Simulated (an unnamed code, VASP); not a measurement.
## GaSb in VASP and in the unnamed code

The input INCAR:

```
ALGO     = Normal         # electronic algorithm
EDIFF    = 1E-7           # SCF threshold, eV
ENCUT    = 520            # plane-wave cutoff, eV
ISIF     = 2              # what is computed and relaxed
ISMEAR   = 0              # smearing method
LASPH    = T              # aspherical terms in the spheres
LCHARG   = F              # write CHGCAR
LREAL    = F              # projectors in reciprocal space
LWAVE    = F              # write WAVECAR
NBANDS   = 16             # bands
NELM     = 60             # most SCF steps
PREC     = Accurate       # precision mode
SIGMA    = 0.15           # smearing width, eV
```

The input KPOINTS:

```
k-points
0
Gamma
  18 18 18
```

POSCAR

```
GaSb
1.0
   -1.5750942948      2.5721378994      2.8786631588
    1.5750942948     -2.5721378994      2.8786631588
    1.5750942948      2.5721378994     -2.8786631588
Ga Sb
1 1
Direct
    0.0000000000      0.0000000000      0.0000000000
    0.5000000000      0.5000000000      0.0000000000
```

Input for the unnamed code:

```yaml
crystal:
  lattice:
    - [-1.5750942948, 2.5721378994, 2.8786631588]
    - [1.5750942948, -2.5721378994, 2.8786631588]
    - [1.5750942948, 2.5721378994, -2.8786631588]
  atoms:
    - { symbol: Ga, position: [0.0, 0.0, 0.0] }
    - { symbol: Sb, position: [0.5, 0.5, 0.0] }
basis:
  ecutwfc: 420
kpoints:
  mp_grid: { grid: [18, 18, 18] }
hamiltonian:
  xc: lda
  pseudopotentials: { kind: paw, paw: { folder: soft_1 } }
scf:
  occupations: { method: gaussian, width: 0.15 }
output:
  forces: true
  stress: true
  eigenvalues: true
```

Change from the starting cell: volume 23.325 Å^3 an atom, stretch along a over the lengths across it, relative to the relaxed cell 0.9736.

Alike in both runs: task single point; functional LDA; k mesh 18 × 18 × 18; occupations gaussian, width 0.15 eV; no spin polarisation.

```csv
,VASP,unnamed code
version,VASP 6.6.1,unnamed code
potentials or method,"VASP PAW LDA potentials, release 64 (Ga_d, Sb)","scalar-relativistic, plane waves, PAW"
plane-wave cutoff (eV),520,420
valence electrons in the cell,18,28
```

```csv
,VASP,unnamed code,unnamed code less VASP
gap on the k mesh at the Fermi level (eV),none,none,-
pressure (GPa),-2.9,-3.0,-0.13
"traceless stress, the component that is largest in VASP (GPa)",-1.25,-1.23,+0.014
```

The unnamed code warns that its potentials were made for another functional, while VASP's fit it. LDA's correlation is that of Perdew and Zunger in VASP and of Perdew and Wang (1992) in the unnamed code. A gap of «none» marks a metal or a gap that the smearing closes. VASP's potentials hold 18 valence electrons a cell and the unnamed code's 28, so a difference there can come from the potentials and not from the codes.

Neither program's run includes spin-orbit coupling.

Time and hardware:

- unnamed code: 38 s of wall time on 2 threads of an Arm Neoverse N1, started by `dft run input.yaml --threads 2 --pin off --max-ram 4096MiB --backend cpu --events-out ev --progress --plain --runs-dir out`.

Each time is that of a single run on a host shared with other jobs, which can slow it. A time includes anything else that the run computed. The unnamed code was a development build. These times show the scale of the cost.
